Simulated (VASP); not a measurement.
# MnO2 (P-3m1) in VASP: single point with PBE

Aim: the single point of MnO2 with PBE.

All numbers are computed with VASP 6.6.1; they aren't measurements. Logs are shortened: lines on timing, memory, paths and dates and some standing lists are left out, and cuts for length are marked.

### Step 1. The cell of the first run

The structure is trigonal, space group P-3m1 (No. 164). The conventional cell has a = 2.857 Å, b = 2.857 Å, c = 4.601 Å, α = 90.00°, β = 90.00°, γ = 120.00°. Within 2.5 Å of Mn (site symmetry -3m) lie 6 O at 1.90 Å. O (site symmetry 3m) has 3 Mn at 1.90 Å and 3 O at 2.51 Å within 2.6 Å.

### Step 2. Single point, PBE, collinear spin, ferromagnetic start

The input, INCAR:

```
SYSTEM = MnO2
PREC = Accurate
ENCUT = 700
EDIFF = 1E-6
ISMEAR = 0
SIGMA = 0.05
LREAL = .FALSE.
LASPH = .TRUE.
NELM = 200
ALGO = Normal
ISIF = 2
LWAVE = .FALSE.
LCHARG = .FALSE.
ISPIN = 2
MAGMOM = 4 0 0
LORBIT = 11
LMAXMIX = 4
GGA = PE
NBANDS = 24
GGA_COMPAT = .FALSE.
```

The input, KPOINTS:

```
Automatic mesh
0
G
  12 12 6
  0 0 0
```

The input, POSCAR:

```
MnO2
1.0
    2.8565781804      0.0000000000      0.0000000000
   -1.4282890902      2.4738692722      0.0000000000
    0.0000000000      0.0000000000      4.6013740589
Mn O
1 2
Direct
    0.0000000000      0.0000000000      0.5000000000
    0.6666666700      0.3333333300      0.2937074300
    0.3333333300      0.6666666700      0.7062925700
```

Potentials or basis: VASP PAW PBE potentials, release 64 (Mn_sv, O).

The run is started by

```sh
> cat potpaw_PBE.64/Mn_sv/POTCAR potpaw_PBE.64/O/POTCAR > POTCAR
> mpirun -np 1 vasp_std > vasp.out
```

OUTCAR:

```text
SYSTEM = MnO2
   PREC = Accurate
   ENCUT = 700
   EDIFF = 1E-6
   ISMEAR = 0
   LREAL = .FALSE.
   LASPH = .TRUE.
   NELM = 200
   ISIF = 2
   ISPIN = 2
   LORBIT = 11
   GGA = PE

 ion  position               nearest neighbor table
   1  0.000  0.000  0.500-   2 1.90   3 1.90   2 1.90   3 1.90   2 1.90   3 1.90
   2  0.667  0.333  0.294-   1 1.90   1 1.90   1 1.90
   3  0.333  0.667  0.706-   1 1.90   1 1.90   1 1.90

  LATTYP: Found a hexagonal cell.
 ALAT       =     2.8565781804
 C/A-ratio  =     1.6107992739

  Lattice vectors:

 A1 = (   2.8565781804,   0.0000000000,   0.0000000000)
 A2 = (  -1.4282890902,   2.4738692722,   0.0000000000)
 A3 = (   0.0000000000,   0.0000000000,   4.6013740589)

Analysis of symmetry for initial positions (statically):
=====================================================================
 Subroutine PRICEL returns:
 Original cell was already a primitive cell.

 Routine SETGRP: Setting up the symmetry group for a
 hexagonal supercell.

 Subroutine GETGRP returns: Found 12 space group operations
 (whereof 12 operations were pure point group operations)
 out of a pool of 24 trial point group operations.

The static configuration has the point symmetry D_3d.

Analysis of symmetry for dynamics (positions and initial velocities):
=====================================================================
 Subroutine PRICEL returns:
 Original cell was already a primitive cell.

 Routine SETGRP: Setting up the symmetry group for a
 hexagonal supercell.

 Subroutine GETGRP returns: Found 12 space group operations
 (whereof 12 operations were pure point group operations)
 out of a pool of 24 trial point group operations.

The dynamic configuration has the point symmetry D_3d.

Analysis of structural, dynamic, and magnetic symmetry:
=====================================================================
 Subroutine PRICEL returns:
 Original cell was already a primitive cell.

 Routine SETGRP: Setting up the symmetry group for a
 hexagonal supercell.

 Subroutine GETGRP returns: Found 12 space group operations
 (whereof 12 operations were pure point group operations)
 out of a pool of 24 trial point group operations.

The overall configuration has the point symmetry D_3d.

 Subroutine INISYM returns: Found 12 space group operations
 (whereof 12 operations are pure point group operations),
 and found     1 'primitive' translations

----------------------------------------------------------------------------------------

                                     Primitive cell

  volume of cell :      32.5170

  direct lattice vectors                    reciprocal lattice vectors
     2.856578180  0.000000000  0.000000000     0.350069187  0.202112539  0.000000000
    -1.428289090  2.473869272  0.000000000     0.000000000  0.404225078  0.000000000
     0.000000000  0.000000000  4.601374059     0.000000000  0.000000000  0.217326387

  length of vectors
     2.856578180  2.856578180  4.601374059     0.404225078  0.404225078  0.217326387

  position of ions in fractional coordinates (direct lattice)
     0.000000000  0.000000000  0.500000000
     0.666666670  0.333333330  0.293707430
     0.333333330  0.666666670  0.706292570

  ion indices of the primitive-cell ions
   primitive index   ion index
                 1           1
                 2           2
                 3           3

----------------------------------------------------------------------------------------

 KPOINTS: Automatic mesh

Automatic generation of k-mesh.
 Grid dimensions read from file:
 generate k-points for:   12   12    6

 Generating k-lattice:

  Cartesian coordinates                     Fractional coordinates (reciprocal lattice)
     0.029172432  0.016842712  0.000000000     0.083333333  0.000000000  0.000000000
     0.000000000  0.033685423  0.000000000     0.000000000  0.083333333  0.000000000
     0.000000000  0.000000000  0.036221065     0.000000000  0.000000000  0.166666667

  Length of vectors
     0.033685423  0.033685423  0.036221065

  Shift w.r.t. Gamma in fractional coordinates (k-lattice)
     0.000000000  0.000000000  0.000000000

 Subroutine IBZKPT returns following result:
 ===========================================

 Found    100 irreducible k-points:

 Following reciprocal coordinates:
            Coordinates               Weight
  0.000000  0.000000  0.000000      1.000000
  0.083333 -0.000000  0.000000      6.000000
  0.166667  0.000000  0.000000      6.000000
  0.250000  0.000000  0.000000      6.000000
  0.333333 -0.000000  0.000000      6.000000
  0.416667  0.000000  0.000000      6.000000
[... 16 lines left out ...]
  0.166667  0.000000  0.166667      6.000000
  0.000000  0.166667  0.166667      6.000000
 [... further k-points ...]
   k-points           NKPTS =    100   k-points in BZ     NKDIM =    100   number of bands    NBANDS=     24
   number of dos      NEDOS =    301   number of ions     NIONS =      3
   total plane-waves  NPLWV =  31360
   dimension x,y,z NGX =    28 NGY =   28 NGZ =   40
   dimension x,y,z NGXF=    56 NGYF=   56 NGZF=   80
   ions per type =               1   2
   NGX,Y,Z   is equivalent  to a cutoff of  16.30, 16.30, 14.45 a.u.
   NGXF,Y,Z  is equivalent  to a cutoff of  32.59, 32.59, 28.90 a.u.
 SYSTEM =  MnO2
   PREC   = accura    normal or accurate (medium, high low for compatibility)
   ISTART =      0    job   : 0-new  1-cont  2-samecut
   ICHARG =      2    charge: 1-file 2-atom 10-const
   ISPIN  =      2    spin polarized calculation?
   LNONCOLLINEAR =      F non collinear calculations
   LSORBIT =      F    spin-orbit coupling
   LASPH  =      T    aspherical Exc in radial PAW
   ENCUT  =  700.0 eV  51.45 Ry    7.17 a.u.   6.16  6.16  9.93*2*pi/ulx,y,z
   NELM   =    200;   NELMIN=  2; NELMDL= -5     # of ELM steps
   EDIFF  = 0.1E-05   stopping-criterion for ELM
   LREAL  =      F    real-space projection
   EDIFFG = 0.1E-04   stopping-criterion for IOM
   NSW    =      0    number of steps for IOM
   IBRION =     -1    ionic relax: 0-MD 1-quasi-New 2-CG
   NFREE  =      0    steps in history (QN), initial steepest desc. (CG)
   ISIF   =      2    stress and relaxation
   ISYM   =      2    0-nonsym 1-usesym 2-fastsym
   POTIM  = 0.5000    time-step for ionic-motion
   TEBEG  =    0.0;   TEEND  =   0.0 temperature during run
   PSTRESS=    0.0 pullay stress
   NELECT =      27.0000    total number of electrons
   NUPDOWN=      -1.0000    fix difference up-down
   EMIN   =  10.00;   EMAX   =-10.00  energy-range for DOS
   EFERMI =   0.00;   METHOD = LEGACY
   ISMEAR =     0;   SIGMA  =   0.05  broadening in eV -4-tet -1-fermi 0-gaus
   EFERMI_NEDOS =   21; number of points for ismear=-14 and -15
   IALGO  =     38    algorithm
   IMIX   =      4    mixing-type and parameters
     AMIX     =   0.40;   BMIX     =  1.00
     AMIX_MAG =   1.60;   BMIX_MAG =  1.00
  volume/ion in A,a.u.               =      10.84        73.15
  Fermi-wavevector in a.u.,A,eV,Ry     =   1.538719  2.907757 32.213913  2.367656
  Thomas-Fermi vector in A             =   2.645048
   LORBIT       =     11    0 simple, 1 ext, 2 COOP (PROOUT), +10 PAW based schemes
   GGA     = PE    functional components
   LHFCALC =     F    Hartree Fock is set to
   AEXX    =    0.0000 exact exchange contribution
   IVDW    =     0    specifies the selected vdW correction
   LEPSILON=     F    determine dielectric tensor
   LRPA    =     F    only Hartree local field effects (RPA)
 spin polarized calculation
 Gauss-broadening in eV      SIGMA  =   0.05
  energy-cutoff  :      700.00
  volume of cell :       32.52
 maximum number of plane-waves:      1390
 NGX is ok and might be reduce to    28

 number of electron      26.9999998 magnetization       3.0005036

 Free energy of the ion-electron system (eV)
  ---------------------------------------------------
  ext. energy  EPLUGINS =         0.00000000
  ---------------------------------------------------
  free energy    TOTEN  =       -24.02036973 eV

  energy without entropy =      -24.02036973  energy(sigma->0) =      -24.02036973

 E-fermi :   4.8184     XC(G=0): -10.8457

 val. band max:        4.4251630889   @ k =   0.0833   0.0833   0.5000
 cond. band min:       5.2591500050   @ k =   0.0000   0.0000   0.5000
 fundamental gap:      0.8339869162
 Fermi energy:         4.8183908546

 spin component 1

 k-point     1 :       0.0000    0.0000    0.0000
  band No.  band energies     occupation
      1     -77.2088      1.00000
      2     -45.8534      1.00000
      3     -45.8457      1.00000
      4     -45.8457      1.00000
      5     -15.2387      1.00000
      6     -12.9174      1.00000
[... 16 lines left out ...]
     23      26.6109      0.00000
     24      27.9958      0.00000
[... 598 lines left out ...]
      2     -45.8867      1.00000
      3     -45.8549      1.00000
      4     -45.8466      1.00000
      5     -14.8702      1.00000
      6     -13.0568      1.00000
[... 16 lines left out ...]
     23      24.8061      0.00000
     24      25.7499      0.00000

 [... further k-points ...]

 spin component 2

 k-point     1 :       0.0000    0.0000    0.0000
  band No.  band energies     occupation
      1     -74.0160      1.00000
      2     -42.7806      1.00000
      3     -42.7806      1.00000
      4     -42.6142      1.00000
      5     -15.0787      1.00000
      6     -12.8036      1.00000
[... 16 lines left out ...]
     23      27.0764      0.00000
     24      28.9364      0.00000
[... 598 lines left out ...]
      2     -42.8292      1.00000
      3     -42.7912      1.00000
      4     -42.6055      1.00000
      5     -14.7138      1.00000
      6     -12.9366      1.00000
[... 16 lines left out ...]
     23      25.5876      0.00000
     24      26.1710      0.00000

 [... further k-points ...]
[... 5 lines left out ...]
  --------------------------------------------------------------------------------------
  -------------------------------------------------------------------------------------
  Total        0.9529805      0.9529805      0.7952480     -0.0000000     -0.0000000      0.0000000
  in kB       46.9552562     46.9552562     39.1834599     -0.0000000     -0.0000000      0.0000000
  external PRESSURE =      44.3646574 kB  Pullay stress =       0.0000000 kB

 VOLUME and BASIS-vectors are now :
 -----------------------------------------------------------------------------
  energy-cutoff  :      700.00
  volume of cell :       32.52
      direct lattice vectors                 reciprocal lattice vectors
     2.856578180  0.000000000  0.000000000     0.350069187  0.202112539  0.000000000
    -1.428289090  2.473869272  0.000000000     0.000000000  0.404225078  0.000000000
     0.000000000  0.000000000  4.601374059     0.000000000  0.000000000  0.217326387

 POSITION                                       TOTAL-FORCE (eV/Angst)
 -----------------------------------------------------------------------------------
      0.00000      0.00000      2.30069         0.000000      0.000000      0.000000
      1.42829      0.82462      1.35146        -0.000000      0.000000     -0.197698
     -0.00000      1.64925      3.24992         0.000000      0.000000      0.197698
 -----------------------------------------------------------------------------------
    total drift:                                0.000000      0.000000     -0.000000

  FREE ENERGIE OF THE ION-ELECTRON SYSTEM (eV)
  ---------------------------------------------------
  free  energy   TOTEN  =       -24.0203697332 eV

  energy  without entropy=      -24.0203697332  energy(sigma->0) =      -24.02036973

 total charge

# of ion       s       p       d       tot
------------------------------------------
    1        2.206   6.112   4.458  12.776
    2        1.578   3.424   0.000   5.002
    3        1.578   3.424   0.000   5.002
--------------------------------------------------
tot          5.362  12.960   4.458  22.780

 magnetization (x)

# of ion       s       p       d       tot
------------------------------------------
    1        0.024   0.018   2.681   2.723
    2        0.004   0.041   0.000   0.044
    3        0.004   0.041   0.000   0.044
--------------------------------------------------
tot          0.031   0.099   2.681   2.812
```

Wall time 5.3 min (1 thread of Intel Xeon Platinum 8259CL at 2.50GHz (Skylake/Cascade Lake), shared host); peak memory 0.31 GiB.

Results:

| Property | Result |
| --- | --- |
| Free energy | -24.0204 eV |
| Pressure | 4.4 GPa |
| Largest force | 0.198 eV/Å |
| Band gap on the k mesh | 0.83 eV (least direct gap 0.89 eV) |
| Net moment | 3.00 μB per cell |
| Site moments | Mn +2.72; O +0.04 μB |
| Valence electrons inside the program's atomic spheres | Mn 12.78; O 5.00 |

Forces in eV/Å, atoms in the order of the input:
```
Mn   0.000  0.000  0.000
O    0.000  0.000 -0.198
O    0.000  0.000  0.198
```

Levels at points of the mesh, in eV from the valence-band top:
Spin up:
```csv
k point,band 11,band 12,band 13,band 14,band 15,band 16,band 17,band 18,band 19,band 20
"(0.00, 0.00, 0.00)",-2.41,-1.43,-1.43,-1.18,-0.38,2.90,2.90,7.12,10.37,14.82
"(0.50, 0.00, 0.00)",-2.98,-2.46,-1.86,-1.78,-0.98,2.17,2.81,11.72,12.86,14.26
"(0.00, 0.00, 0.50)",-2.41,-2.41,-1.48,-1.48,-0.06,2.96,2.96,9.21,9.44,13.59
"(0.50, 0.00, 0.50)",-2.88,-1.86,-1.83,-1.82,-1.11,2.18,2.73,10.97,13.05,13.94
```
Spin down:
| k point | band 9 | band 10 | band 11 | band 12 | band 13 | band 14 | band 15 | band 16 |
| --- | --- | --- | --- | --- | --- | --- | --- | --- |
| (0.00, 0.00, 0.00) | -5.08 | -1.37 | -1.37 | -1.00 | 0.84 | 0.84 | 2.45 | 4.19 |
| (0.50, 0.00, 0.00) | -4.26 | -3.17 | -2.86 | -2.27 | 1.14 | 1.61 | 1.92 | 3.67 |
| (0.00, 0.00, 0.50) | -4.58 | -2.34 | -1.41 | -1.41 | 0.83 | 0.83 | 2.58 | 4.24 |
| (0.50, 0.00, 0.50) | -4.32 | -3.02 | -2.76 | -1.63 | 1.12 | 1.61 | 1.90 | 3.65 |

Caveat: the cell stands under pressure; a cell with one magnetic atom can't hold antiferromagnetic order, which such compounds often take.
